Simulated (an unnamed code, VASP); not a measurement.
**Pt in VASP and in the unnamed code**

Contents of INCAR:

```
PREC     = Accurate       # precision mode
ENCUT    = 400            # plane-wave cutoff, eV
EDIFF    = 1E-6           # SCF threshold, eV
ISMEAR   = 1              # smearing method
SIGMA    = 0.1            # smearing width, eV
LREAL    = Auto         
LASPH    = T              # aspherical terms in the spheres
NELM     = 120            # most SCF steps
ALGO     = Normal         # electronic algorithm
ISIF     = 2              # what is computed and relaxed
LWAVE    = F              # write WAVECAR
LCHARG   = F              # write CHGCAR
GGA      = PE             # functional
NBANDS   = 198            # bands
GGA_COMPAT= F
```

Contents of KPOINTS:

```
Automatic mesh
0
Gamma
  2 2 2
```

File POSCAR:

```
Pt
1.0
    0.0000000000      5.9543200400      5.9543200400
    5.9543200400      0.0000000000      5.9543200400
    7.9390933900      7.9390933900      0.0000000000
Pt
35
Direct
   -0.0000562500      0.0017792800      0.0013751000
   -0.0010468800     -0.0046074900      0.2596551500
   -0.3142069500      0.2844765100      0.5533754400
    0.0014594700      0.0077638600      0.7433285800
   -0.0034826700      0.3339259400      0.0075635600
    0.0008667500      0.3253760200      0.2576441800
   -0.0015440900      0.3315744900      0.5002548400
    0.0079339900      0.3294333700      0.7500883800
    0.0039544600      0.6685627400     -0.0046166900
   -0.0076814100      0.6738899400      0.2525241200
    0.0019147400      0.6715666800      0.5026284800
   -0.0008299600      0.6781546500      0.7452931400
    0.3189654000      0.0412791100     -0.0509482900
    0.3173567100      0.0396757100      0.2014414500
    0.3080932400      0.0345248400      0.4516510100
    0.3276764200      0.0395682300      0.6916273600
    0.3210693000      0.3705184900     -0.0496023900
    0.3153847100      0.3760406900      0.1999594800
    0.3178666400      0.3721600700      0.4509785500
    0.3213459300      0.3794948000      0.6946494700
    0.3226760000      0.7115944100     -0.0551020000
    0.3184437400      0.7042710300      0.2019489600
    0.3142591600      0.7189251600      0.4496819300
    0.3209606300      0.7061100200      0.6990402500
    0.6812116300     -0.0387427800      0.0543441400
    0.6726130800     -0.0362942900      0.3115068700
    0.6922288600     -0.0313881400      0.5517109100
    0.6826341300     -0.0363462300      0.8019309600
    0.6775720500      0.2913672400      0.0580601300
    0.6793468600      0.2968598100      0.3040269600
    0.6818486100      0.2987453300      0.8010859000
    0.6792538600      0.6322758000      0.0525791800
    0.6786103600      0.6237698500      0.3082953700
    0.6825104900      0.6310627300      0.5516697900
    0.6849486500      0.6272688600      0.8026987900
```

Input for the unnamed code:

```yaml
crystal:
  lattice:
    - [0.0, 5.95432004, 5.95432004]
    - [5.95432004, 0.0, 5.95432004]
    - [7.93909339, 7.93909339, 0.0]
  atoms:
    - { symbol: Pt, position: [-5.625e-05, 0.00177928, 0.0013751] }
    - { symbol: Pt, position: [-0.00104688, -0.00460749, 0.25965515] }
    - { symbol: Pt, position: [-0.31420695, 0.28447651, 0.55337544] }
    - { symbol: Pt, position: [0.00145947, 0.00776386, 0.74332858] }
    - { symbol: Pt, position: [-0.00348267, 0.33392594, 0.00756356] }
    - { symbol: Pt, position: [0.00086675, 0.32537602, 0.25764418] }
    - { symbol: Pt, position: [-0.00154409, 0.33157449, 0.50025484] }
    - { symbol: Pt, position: [0.00793399, 0.32943337, 0.75008838] }
    - { symbol: Pt, position: [0.00395446, 0.66856274, -0.00461669] }
    - { symbol: Pt, position: [-0.00768141, 0.67388994, 0.25252412] }
    - { symbol: Pt, position: [0.00191474, 0.67156668, 0.50262848] }
    - { symbol: Pt, position: [-0.00082996, 0.67815465, 0.74529314] }
    - { symbol: Pt, position: [0.3189654, 0.04127911, -0.05094829] }
    - { symbol: Pt, position: [0.31735671, 0.03967571, 0.20144145] }
    - { symbol: Pt, position: [0.30809324, 0.03452484, 0.45165101] }
    - { symbol: Pt, position: [0.32767642, 0.03956823, 0.69162736] }
    - { symbol: Pt, position: [0.3210693, 0.37051849, -0.04960239] }
    - { symbol: Pt, position: [0.31538471, 0.37604069, 0.19995948] }
    - { symbol: Pt, position: [0.31786664, 0.37216007, 0.45097855] }
    - { symbol: Pt, position: [0.32134593, 0.3794948, 0.69464947] }
    - { symbol: Pt, position: [0.322676, 0.71159441, -0.055102] }
    - { symbol: Pt, position: [0.31844374, 0.70427103, 0.20194896] }
    - { symbol: Pt, position: [0.31425916, 0.71892516, 0.44968193] }
    - { symbol: Pt, position: [0.32096063, 0.70611002, 0.69904025] }
    - { symbol: Pt, position: [0.68121163, -0.03874278, 0.05434414] }
    - { symbol: Pt, position: [0.67261308, -0.03629429, 0.31150687] }
    - { symbol: Pt, position: [0.69222886, -0.03138814, 0.55171091] }
    - { symbol: Pt, position: [0.68263413, -0.03634623, 0.80193096] }
    - { symbol: Pt, position: [0.67757205, 0.29136724, 0.05806013] }
    - { symbol: Pt, position: [0.67934686, 0.29685981, 0.30402696] }
    - { symbol: Pt, position: [0.68184861, 0.29874533, 0.8010859] }
    - { symbol: Pt, position: [0.67925386, 0.6322758, 0.05257918] }
    - { symbol: Pt, position: [0.67861036, 0.62376985, 0.30829537] }
    - { symbol: Pt, position: [0.68251049, 0.63106273, 0.55166979] }
    - { symbol: Pt, position: [0.68494865, 0.62726886, 0.80269879] }
basis:
  ecutwfc: 420
  xc_grid: 2
hamiltonian:
  xc: pbe
  pseudopotentials: { kind: paw, paw: { folder: soft_1 } }
kpoints:
  mp_grid: { grid: [2, 2, 2] }
scf:
  occupations: { method: methfessel_paxton, width: 0.1 }
  max_iter: 160
output:
  forces: true
  eigenvalues: true
checkpoint:
  write: "../q0.end.mesh.run"
  compress: false
  write_wavefunctions: false
  write_every: 100000
```

Alike in both runs: task single point; functional PBE; k mesh 2 × 2 × 2; occupations methfessel-paxton of order 1, width 0.1 eV; no spin polarisation.

```csv
,VASP,unnamed code
version,VASP 6.6.1,unnamed code
potentials or method,"VASP PAW PBE potentials, release 64 (Pt), cutoff 400 eV",plane-wave PAW DFT
valence electrons in the cell,350,630
```

```tsv
	VASP	unnamed code	unnamed code less VASP
rms of the force components (eV/Å)	0.280	0.283	+0.0029
```

Atom by atom the forces differ by 0.004 eV/Å (rms over components). VASP's potentials hold 350 valence electrons a cell and the unnamed code's 630, so a difference there can come from the potentials and not from the codes.

The k mesh is coarse, so the values compare programs but aren't converged. Neither program's run includes spin-orbit coupling.

Time and hardware:

|  | VASP | unnamed code |
| --- | --- | --- |
| wall time | not given | 8.4 s |
| run on | 1 core | 2 threads |
| processor | Intel Xeon 8259CL | AMD EPYC 7R13 (Zen 3) |
| GPUs | none | 1 NVIDIA H100 GPU |
| launch command | `mpirun -np 1 vasp_std > vasp.out` | not recorded |

Each time is that of a single run on a host shared with other jobs, which can slow it. A run may also have computed things that aren't shown. The unnamed code was a development build.
